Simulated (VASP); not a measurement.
Runs of VASP 6.6.1 on AcSe. The structure is that of space group Fm-3m (No. 225), or close to it. The cells are those of the table. 

```csv
level,cell,k mesh,gap on the mesh (eV),pressure (GPa)
PBEsol,"a = 4.406 Å, angles 60.0°, 2 atoms",8 × 8 × 8,none,0.0
PBEsol,"a = 4.436 Å, angles 60.0°, 2 atoms",8 × 8 × 8,none,(b)
PBEsol,"a = 4.760 Å, angles 60.0°, 2 atoms",6 × 6 × 6,none,-9.3
PBEsol,"a = 4.406 Å, angles 60.0°, 2 atoms",6 × 6 × 6,none,0.1
PBEsol,"a = 4.600 Å, angles 60.0°, 2 atoms",6 × 6 × 6,none,(a)
PBEsol,"a = 4.347 Å, angles 60.0°, 2 atoms",8 × 8 × 8,none,3.2
PBEsol,"a = 4.377 Å, angles 60.0°, 2 atoms",8 × 8 × 8,none,1.5
PBEsol,"a = 4.522 Å, angles 60.0°, 2 atoms",6 × 6 × 6,none,-4.6
PBEsol+D3(BJ),"a = 4.406 Å, angles 60.0°, 2 atoms",8 × 8 × 8,none,-2.5
PBEsol,"a = 4.679 Å, angles 60.0°, 2 atoms",6 × 6 × 6,none,-8.2
PBEsol,"a = 4.445 Å, angles 60.0°, 2 atoms",6 × 6 × 6,none,-1.7
```

Alike in all rows: task single point; potentials or basis VASP PAW PBE potentials, release 64 (Ac, Se); no spin polarisation; cutoff (eV) 500; smearing gaussian 0.05 eV.

Problem. Fill in the values left out.

Solution. (a) -6.7; (b) -1.3.

Caveats: the PAW data sets were made with another functional, which shifts forces and pressure a little; spin-orbit coupling is left out, which moves the levels of the heavy elements; an odd number of electrons without spin polarisation forces a metal; a magnetic or distorted state may lie lower; the cell stands under tension (at least some runs); the cell stands under pressure (at least some runs).

A k mesh can miss the band edges, and the runs leave out spin-orbit coupling on Ac, Se.

A gap of «none» marks levels without a gap at the run's occupations.

Wall times with 2 atoms in the input: PBEsol+D3(BJ) single point, 12 s; PBEsol single point (8 runs), 8.5 to 14 s each. They ran on one MPI rank of Intel Xeon 6975P-C (Granite Rapids). Launch command: `mpirun -np 1 vasp_std > vasp.out`. This isn't a like-for-like benchmark. The hosts were shared with other jobs.
